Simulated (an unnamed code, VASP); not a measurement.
**SrAl2O2 in VASP and in the unnamed code**

The input INCAR:

```
SYSTEM = SrAl2O2
ALGO = Normal
EDIFF = 1E-6
ENCUT = 600
GGA = PE
GGA_COMPAT = .FALSE.
ISIF = 2
ISMEAR = 0
ISPIN = 2
LASPH = .TRUE.
LCHARG = .TRUE.
LELF = .TRUE.
LORBIT = 11
LREAL = .FALSE.
LVHAR = .TRUE.
LWAVE = .FALSE.
MAGMOM = 0 0 0 1 1
NBANDS = 26
NELM = 200
PREC = Accurate
SIGMA = 0.1
```

KPOINTS

```
k-points
0
G
  6 6 2
  0 0 0
```

File POSCAR:

```
SrAl2O2
1.0
    3.0708876433      0.0000000000      0.0000000000
   -1.5354438217      2.6594667113      0.0000000000
    0.0000000000      0.0000000000      8.2728451208
Sr Al O
1 2 2
Direct
    0.0000000000      0.0000000000      0.0000000000
    0.3333333333      0.6666666667      0.6301259207
    0.6666666667      0.3333333333      0.3698740793
    0.3333333333      0.6666666667      0.2405586759
    0.6666666667      0.3333333333      0.7594413241
```

Input for the unnamed code:

```yaml
crystal:
  lattice:
    - [3.0708876433, 0.0, 0.0]
    - [-1.5354438217, 2.6594667113, 0.0]
    - [0.0, 0.0, 8.2728451208]
  atoms:
    - { symbol: Sr, position: [0.0, 0.0, 0.0] }
    - { symbol: Al, position: [0.3333333333, 0.6666666667, 0.6301259207] }
    - { symbol: Al, position: [0.6666666667, 0.3333333333, 0.3698740793] }
    - { symbol: O, position: [0.3333333333, 0.6666666667, 0.2405586759], spin: 1.0 }
    - { symbol: O, position: [0.6666666667, 0.3333333333, 0.7594413241], spin: 1.0 }
basis:
  ecutwfc: 420
kpoints:
  mp_grid: { grid: [6, 6, 2] }
hamiltonian:
  xc: pbe
scf:
  occupations: { method: gaussian, width: 0.1 }
  lower_state_search: "off"
output:
  forces: true
  stress: true
  eigenvalues: true
  populations: true
magnetization:
  spin_polarized: true
```

Change from the starting cell: species swapped into the MgZn2Sb2 type (P-3m1, No. 164).

Alike in both runs: task single point; functional PBE; k mesh 6 × 6 × 2; occupations gaussian, width 0.1 eV; collinear spin.

```csv
,VASP,unnamed code
version,VASP 6.6.1,unnamed code
potentials or method,"VASP PAW PBE potentials, release 64 (Sr_sv, Al, O)","scalar-relativistic, plane waves, PAW"
plane-wave cutoff (eV),600,420
valence electrons in the cell,28,28
```

```tsv
	VASP	unnamed code	unnamed code less VASP
gap on the k mesh at the Fermi level (eV)	none	none	-
pressure (GPa)	-0.2	-0.3	-0.12
traceless stress, the component that is largest in VASP (GPa)	0.06	0.05	-0.011
rms of the force components (eV/Å)	0.025	0.013	-0.0120
net moment per atom (μB)	0.03	0.03	0.000
size of the moment on the site where the two differ most (μB)	0.09	0.06	-0.024
```

Site moments also hang on the region over which each program counts them. Atom by atom the forces differ by 0.013 eV/Å (rms over components). A gap of «none» marks a metal or a gap that the smearing closes. The unnamed code's warnings: seeded moment not kept.

The k mesh is coarse, so the values compare programs but aren't converged.

Cost of the runs:

|  | VASP | unnamed code |
| --- | --- | --- |
| wall time | not given | 6.7 s |
| run on | 1 core | 1 thread |
| processor | Intel Xeon 8259CL | Intel Xeon at 2.7 GHz |
| launch command | `mpirun -np 1 vasp_std > vasp.out` | `dft run input.yaml --threads 1 --pin off --max-ram 2560MiB --backend cpu --events-out ev --progress --plain --runs-dir out` |

Each run was timed once on a host shared with other jobs, which can slow it. A time includes anything else that the run computed. The unnamed code was a development build.
